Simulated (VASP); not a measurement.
CaF3: single point with r2SCAN

CaF3:

```
CELL_PARAMETERS angstrom
-1.91511 1.91511 3.24932
1.91511 -1.91511 3.24932
1.91511 1.91511 -3.24932
ATOMIC_POSITIONS crystal
Ca 0.00000 0.00000 0.00000
F 0.75000 0.25000 0.50000
F 0.25000 0.75000 0.50000
F 0.50000 0.50000 0.00000
```

```yaml
Program: VASP 6.6.1
Task: single point
Functional: r2SCAN
Potentials_or_basis: VASP PAW PBE potentials, release 64 (Ca_sv, F)
Cutoff: 520 eV
k_mesh: 9 × 9 × 9
Occupations: methfessel-paxton, width 0.1 eV
Spin: no spin polarisation
Dipole_correction: no
Further_INCAR_settings: ALGO = Normal; EDIFF = 1e-06; NBANDS = 24
```

| Property | Result |
| --- | --- |
| Pressure | -5.0 GPa |
| Band gap on the k mesh | zero (an odd number of electrons rules out a gap without spin polarisation) |

Stress tensor (GPa, compression positive):
```
-4.65  0.00  0.00
 0.00 -4.65  0.00
 0.00  0.00 -5.61
```

Levels at points of the mesh, in eV from the Fermi level:
```
           k point  band 12  band 13  band 14  band 15  band 16  band 17  band 18  band 19  band 20  band 21
(0.00, 0.00, 0.00)    -1.57    -1.57    -0.02     0.02     0.02     8.85     9.67     9.68    10.17    10.92
```

Run time: 110 s on 1 thread of Intel(R) Xeon(R) 6975P-C (Granite Rapids), on a shared host, peak memory 0.23 GiB.

Caveat: the cell stands under tension; the PAW data sets were made with another functional, which shifts forces and pressure a little; an odd number of electrons without spin polarisation forces a metal; a magnetic or distorted state may lie lower.
